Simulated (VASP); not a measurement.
Input of a VASP 6.6.1 run:

Contents of POSCAR:

```
KYSe2
1.0
    4.2651380091      0.0000000000      0.0000000000
    0.0000000000      4.2651380091      0.0000000000
    0.0000000000      0.0000000000     12.5718889418
K Se Y
2 4 2
Direct
    0.5000000000      0.0000000000      0.8926076933
    0.0000000000      0.5000000000      0.1073923067
    0.5000000000      0.0000000000      0.1624630586
    0.0000000000      0.5000000000      0.3943074991
    0.5000000000      0.0000000000      0.6056925009
    0.0000000000      0.5000000000      0.8375369414
    0.5000000000      0.0000000000      0.3677158166
    0.0000000000      0.5000000000      0.6322841834
```

Contents of INCAR.step1:

```
SYSTEM = KYSe2
PREC = Accurate
ENCUT = 520
ISMEAR = -1
SIGMA = 0.03
LREAL = .FALSE.
LASPH = .TRUE.
NELM = 80
NBANDS = 42
GGA = PE
ALGO = Normal
EDIFF = 1E-4
LWAVE = .TRUE.
LCHARG = .FALSE.
```

INCAR.step2

```
SYSTEM = KYSe2
PREC = Accurate
ENCUT = 520
EDIFF = 1E-6
ISMEAR = -1
SIGMA = 0.03
LREAL = .FALSE.
LASPH = .TRUE.
NELM = 80
ALGO = Normal
ISIF = 2
LWAVE = .FALSE.
LCHARG = .TRUE.
METAGGA = R2SCAN
LMIXTAU = .TRUE.
LUSE_VDW = .TRUE.
IVDW_NL = 2
BPARAM = 11.95
CPARAM = 0.0093
LELF = .TRUE.
LVHAR = .TRUE.
NBANDS = 42
ISTART = 1
```

Contents of KPOINTS:

```
regular mesh
0
G
  6 6 2
  0 0 0
```

Potentials or basis: VASP PAW PBE potentials, release 64 (K_sv, Se, Y_sv).

Launch:

```sh
$ cat potpaw_PBE.64/K_sv/POTCAR potpaw_PBE.64/Se/POTCAR potpaw_PBE.64/Y_sv/POTCAR > POTCAR
$ cp INCAR.step1 INCAR
$ mpirun -np 1 vasp_std > vasp.out
$ cp INCAR.step2 INCAR
$ mpirun -np 1 vasp_std > vasp.out
```

(1) Predict the pressure.

(2) Estimate the band gap on the k mesh.

(3) Predict the largest force.

Answers

(1) 0.1 GPa.

(2) 0.46 eV.

(3) 0.016 eV/Å.

Caveat: semilocal functionals underestimate gaps, and a narrow one can read as zero; the PAW data sets were made with another functional, which shifts forces and pressure a little.

Cost: the VASP run behind this (8 atoms in its input) took 8.9 min (wall time) on one MPI rank of AMD EPYC 9R45 (Zen 5). The host was shared with other jobs.
